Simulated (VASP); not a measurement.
A run of VASP 6.6.1:

Contents of INCAR:

```
SYSTEM = Os
ALGO = Fast
EDIFF = 1E-6
ENCUT = 520
GGA = PE
ISIF = 2
ISMEAR = 0
LASPH = .True.
LCHARG = .False.
LREAL = .False.
LWAVE = .False.
NBANDS = 10
NELM = 80
PREC = Accurate
SIGMA = 0.1
```

The input KPOINTS:

```
k-points
0
Gamma
  8 8 8
  0 0 0
```

File POSCAR:

```
Os
1.0
    0.0000000000      1.9279251821      1.9279251821
    1.9279251821      0.0000000000      1.9279251821
    1.9279251821      1.9279251821      0.0000000000
Os
1
Direct
    0.0000000000      0.0000000000      0.0000000000
```

Potentials or basis: VASP PAW PBE potentials, release 64 (Os).

Launch:

```sh
$ cat potpaw_PBE.64/Os/POTCAR > POTCAR
$ mpirun -np 1 vasp_std > vasp.out
```

Hardware: 1 thread of Intel(R) Xeon(R) Platinum 8259CL CPU @ 2.50GHz (Skylake/Cascade Lake), with other jobs on the host.

Problem. How long does it take, and how much memory?

Solution. It took 5.1 s on 1 thread of Intel(R) Xeon(R) Platinum 8259CL CPU @ 2.50GHz (Skylake/Cascade Lake), with other jobs on the host, peak memory 0.12 GiB. Counts: scf iterations 13, k points 29.
